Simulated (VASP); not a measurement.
TeO: relaxation of cell and atoms with PBE

Crystal: TeO.

```
Te O
1.0
     2.94548   -2.15240    0.00000
     2.94548    2.15240    0.00000
    -1.06913    0.00000    6.36157
Te O
2 2
Cartesian
  1.4727 1.0762 0.0000
  0.9382 -1.0762 3.1808
  2.6782 -0.3513 1.5904
  2.1436 0.3513 4.7712
```

```yaml
Program: VASP 6.6.1
Task: relaxation of cell and atoms
Functional: PBE
Potentials_or_basis: VASP PAW PBE potentials, release 64 (Te, O)
Cutoff: 600 eV
k_mesh: 6 × 6 × 4
Occupations: gaussian, width 0.1 eV
Spin: no spin polarisation
Dipole_correction: no
Further_INCAR_settings: ALGO = Normal; EDIFF = 1e-07; IBRION = 2; EDIFFG = -0.04; NSW = 90; ISIF = 3
```

The relaxed volume is 17.79 Å³/atom. The relaxed cell is a = 3.691 Å, b = 3.691 Å, c = 5.540 Å, α = 90.49°, β = 90.49°, γ = 70.55°. The space group after relaxing (to 0.1 Å) is Cccm (No. 66) and the energy gained by relaxing is 235.2 meV/atom. The ionic steps are 14 and the pressure after relaxing is 0.0 GPa. The largest force after relaxing is 0.020 eV/Å and the band gap on the k mesh is zero (bands 12 and 13 overlap by 0.66 eV).

Forces in eV/Å, atoms in the order of the input:
```
Te   0.000  0.000  0.000
Te   0.000  0.000  0.000
O    0.000  0.020  0.000
O    0.000 -0.020  0.000
```

Stress tensor (GPa, compression positive):
```
-0.13  0.00  0.29
 0.00 -0.04  0.00
 0.29  0.00  0.03
```

The path:
| step | energy change (eV) | largest force (eV/Å) | pressure (GPa) | volume (Å³) |
| --- | --- | --- | --- | --- |
| 1 | 0.0000 | 0.9908 | -10.08 | 80.66 |
| 2 | -0.4221 | 0.6749 | 7.83 | 66.68 |
| 3 | -0.4848 | 0.7627 | 1.74 | 69.89 |
| 4 | -0.6107 | 0.6528 | 1.59 | 70.19 |
| 5 | -0.8482 | 0.3335 | 1.40 | 70.72 |
| 6 | -0.8569 | 0.1683 | 1.50 | 70.75 |
| 7 | -0.8625 | 0.2243 | 1.45 | 70.76 |
| 8 | -0.8872 | 0.2169 | -2.78 | 73.67 |
| 9 | -0.8904 | 0.2245 | -1.79 | 72.92 |
| 10 | -0.9222 | 0.1841 | -1.20 | 72.33 |
| 11 | -0.9359 | 0.1330 | -0.51 | 71.61 |
| 12 | -0.9392 | 0.0720 | 0.47 | 70.87 |
| 13 | -0.9392 | 0.0739 | 0.46 | 70.89 |
| 14 | -0.9407 | 0.0204 | -0.05 | 71.17 |

Final structure:
```cif
data_structure
_symmetry_space_group_name_H-M 'P 1'
_symmetry_Int_Tables_number 1
_cell_length_a 3.6913
_cell_length_b 3.6913
_cell_length_c 5.5396
_cell_angle_alpha 90.486
_cell_angle_beta 90.486
_cell_angle_gamma 70.555
_cell_volume 71.17
loop_
_atom_site_label
_atom_site_type_symbol
_atom_site_fract_x
_atom_site_fract_y
_atom_site_fract_z
_atom_site_occupancy
Te1 Te 0.00000 0.50000 0.00000 1
Te2 Te 0.50000 0.00000 0.50000 1
O1 O 0.50304 0.49696 0.25000 1
O2 O 0.49696 0.50304 0.75000 1
```

Levels at points of the mesh, in eV from the Fermi level:
```csv
k point,band 8,band 9,band 10,band 11,band 12,band 13,band 14,band 15,band 16
"(0.00, 0.00, 0.00)",-3.64,-3.58,-2.83,-2.44,-0.25,1.00,2.26,3.73,3.88
"(0.50, 0.00, 0.00)",-4.38,-3.87,-3.31,-0.83,-0.30,-0.12,2.57,2.92,2.97
"(0.50, 0.50, 0.00)",-4.01,-3.18,-2.85,-1.61,-1.08,0.87,2.46,3.89,4.53
"(0.00, 0.00, 0.50)",-4.32,-4.02,-4.02,0.12,0.12,0.74,0.74,3.70,3.70
"(0.50, 0.00, 0.50)",-4.23,-3.19,-2.32,-2.03,-1.62,1.83,2.62,3.30,3.90
"(0.50, 0.50, 0.50)",-5.78,-2.84,-2.84,-2.04,-2.04,2.87,2.87,3.53,3.53
```

Wall time 23 min on 1 thread of Intel Xeon 8259CL (shared host), peak memory 0.28 GiB.

Caveat: spin-orbit coupling is left out, which moves the levels of the heavy elements.
